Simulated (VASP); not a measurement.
Input of a VASP 6.6.1 run:

Contents of INCAR:

```
SYSTEM = Al33N32
PREC = Accurate
ENCUT = 520
EDIFF = 1E-7
ISMEAR = -1
SIGMA = 0.05
LREAL = Auto
LASPH = .TRUE.
NELM = 150
ALGO = Normal
ISIF = 2
LWAVE = .FALSE.
LCHARG = .TRUE.
ISPIN = 2
MAGMOM = 0 0 0 0 0 0 0 0.167 0 0 0 0 0 0 0 0 0 0 0 0 0 0 0 0 0 0 0 0 0 0 0 0 0.167 0 0 0 0 0 0 0 0.167 0 0.167 0 0 0 0 0 0 0 0 0.167 0 0 0 0 0 0 0 0 0 0.167 0 0 0
LORBIT = 11
GGA = PS
LELF = .TRUE.
LVHAR = .TRUE.
ISYM = 0
NBANDS = 172
```

The input KPOINTS:

```
Automatic mesh
0
Gamma
  1 1 1
  0.25 0.25 0.25
```

POSCAR

```
Al33N32
1.0
    8.7554440000      0.0000000000      0.0000000000
    0.0000000000      8.7554440000      0.0000000000
    0.0000000000      0.0000000000      8.7554440000
Al N
33 32
Direct
    0.0007310000      0.0005130000      0.0012350000
    0.9939720000      0.9937610000      0.5004410000
    0.9971880000      0.5006960000      0.0003250000
    0.0060770000      0.5012070000      0.5022830000
    0.5009080000      0.9969640000      0.0003110000
    0.5014070000      0.0058970000      0.5022850000
    0.5017600000      0.5015580000      0.9952610000
    0.3908940000      0.3905230000      0.4320050000
    0.2493940000      0.2491830000      0.0001450000
    0.2191850000      0.2190500000      0.5154100000
    0.2544540000      0.7524610000      0.9992400000
    0.2504820000      0.7490410000      0.5025080000
    0.7526870000      0.2542460000      0.9992210000
    0.7492660000      0.2502610000      0.5025090000
    0.7539370000      0.7537260000      0.9953190000
    0.7613050000      0.7611040000      0.4907240000
    0.2527200000      0.0007150000      0.2514550000
    0.2509670000      0.9937850000      0.7576310000
    0.2388070000      0.5058820000      0.2344180000
    0.2478860000      0.4973850000      0.7538860000
    0.7558680000      0.0051490000      0.2495920000
    0.7508360000      0.0008750000      0.7529970000
    0.7502750000      0.5162450000      0.2519350000
    0.7541790000      0.5008990000      0.7562510000
    0.0008860000      0.2525000000      0.2514370000
    0.9939910000      0.2507540000      0.7576370000
    0.0053620000      0.7556500000      0.2495960000
    0.0010810000      0.7506270000      0.7530040000
    0.5061290000      0.2385860000      0.2343540000
    0.4975990000      0.2476730000      0.7538890000
    0.5164480000      0.7500790000      0.2519270000
    0.5011020000      0.7539790000      0.7562540000
    0.5731580000      0.5729960000      0.4656930000
    0.1261650000      0.1259530000      0.1277270000
    0.1085840000      0.1083780000      0.6413630000
    0.1232700000      0.6309190000      0.1187930000
    0.1279540000      0.6256090000      0.6294150000
    0.6311580000      0.1230350000      0.1187620000
    0.6258210000      0.1277540000      0.6294120000
    0.6279330000      0.6277370000      0.1117710000
    0.6403470000      0.6401400000      0.6448730000
    0.3763500000      0.3761380000      0.1270140000
    0.3533240000      0.3531000000      0.6313910000
    0.3794260000      0.8733710000      0.1313010000
    0.3769770000      0.8763070000      0.6248250000
    0.8735650000      0.3792190000      0.1312930000
    0.8765050000      0.3767570000      0.6248300000
    0.8770310000      0.8768130000      0.1263720000
    0.8757910000      0.8755820000      0.6291040000
    0.3722310000      0.1378130000      0.3799090000
    0.3744170000      0.1225070000      0.8797500000
    0.3713910000      0.6096260000      0.3796240000
    0.3742200000      0.6244370000      0.8739230000
    0.8785640000      0.1297080000      0.3776540000
    0.8742280000      0.1253970000      0.8798890000
    0.8939080000      0.6269970000      0.3750700000
    0.8794010000      0.6260660000      0.8769600000
    0.1379230000      0.3720150000      0.3798840000
    0.1227210000      0.3742050000      0.8797440000
    0.1299310000      0.8783600000      0.3776510000
    0.1256130000      0.8740120000      0.8798940000
    0.6099030000      0.3711790000      0.3796030000
    0.6246370000      0.3740160000      0.8739150000
    0.6271890000      0.8937220000      0.3750670000
    0.6262780000      0.8791870000      0.8769530000
```

Potentials or basis: VASP PAW PBE potentials, release 64 (Al, N).

Command:

```bash
$ cat potpaw_PBE.64/Al/POTCAR potpaw_PBE.64/N/POTCAR > POTCAR
$ mpirun -np 1 vasp_std > vasp.out
```

What does it give for the site moments?

Al +0.00, +0.04 (each value once); N +0.00, -0.00 (each value once) μB.

What does it give for the largest force?

0.102 eV/Å.

What does it give for the net moment?

0.73 μB per cell.

Estimate the band gap on the k mesh.

0.15 eV.

Stress tensor (GPa, compression positive):
```
 4.47  2.81 -1.26
 2.81  4.47 -1.26
-1.26 -1.26  4.42
```

Caveat: the PAW data sets were made with another functional, which shifts forces and pressure a little.

Timing: the PBEsol single point behind this (65 atoms in its input) took 57 min (wall time) on one MPI rank of virtual AMD Turin. The host was shared, so the time is rough.
